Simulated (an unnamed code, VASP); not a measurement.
**CaMg2As6: VASP beside the unnamed code**

```
Ca Mg As
1.0
     0.00000    4.73647    4.73647
     4.73647    0.00000    4.73647
     4.73647    4.73647    0.00000
Ca Mg As
1 2 6
Cartesian
  0.0000 0.0000 0.0000
  7.1047 7.1047 7.1047
  2.3682 2.3682 2.3682
  4.7365 6.6334 4.7365
  4.7365 4.7365 2.8396
  4.7365 4.7365 6.6334
  4.7365 2.8396 4.7365
  6.6334 4.7365 4.7365
  2.8396 4.7365 4.7365
```

Change from the starting cell: species swapped into the K2MoCl6 type (Fm-3m, No. 225).

Alike in both runs: task relaxation of cell and atoms; functional PBE; k mesh 8 × 8 × 8; occupations gaussian, width 0.1 eV; no spin polarisation.

|  | VASP | unnamed code |
| --- | --- | --- |
| version | VASP 6.6.1 | unnamed code |
| potentials or method | VASP PAW PBE potentials, release 64 (Ca_sv, Mg, As) | scalar-relativistic, plane waves, PAW |
| plane-wave cutoff (eV) | 600 | 420 |
| valence electrons in the cell | 44 | 120 |

VASP gave:

| Property | Result |
| --- | --- |
| gap on the k mesh at the Fermi level, each at its own relaxed structure (eV) | none |
| relaxed volume (Å³/atom) | 23.89 |
| relaxed length of the cell vector where the two differ most in proportion (Å) | 6.725 |

Problem. What did the unnamed code give for the same quantities?

Solution. gap on the k mesh at the Fermi level, each at its own relaxed structure (eV): none; relaxed volume (Å³/atom): 23.85; relaxed length of the cell vector where the two differ most in proportion (Å): 6.721.

A gap of «none» marks a metal or a gap that the smearing closes. VASP's potentials hold 44 valence electrons a cell and the unnamed code's 120, so a difference there can come from the potentials and not from the codes.

Cost of the runs:

|  | VASP | unnamed code |
| --- | --- | --- |
| wall time | not given | 115 s |
| run on | 1 core | 1 thread |
| processor | Intel Xeon Platinum 8488C (Sapphire Rapids) | Arm Neoverse V1 |
| launch command | `mpirun -np 1 vasp_std > vasp.out` | `dft run input.yaml --threads 1 --pin off --max-ram 2048MiB --backend cpu --events-out ev --progress --plain --runs-dir out` |

Each run was timed once on a shared host, so it is rough. The unnamed code's time covers its whole relaxation, of 4 steps. The unnamed code was a development build. These times show the scale of the cost.
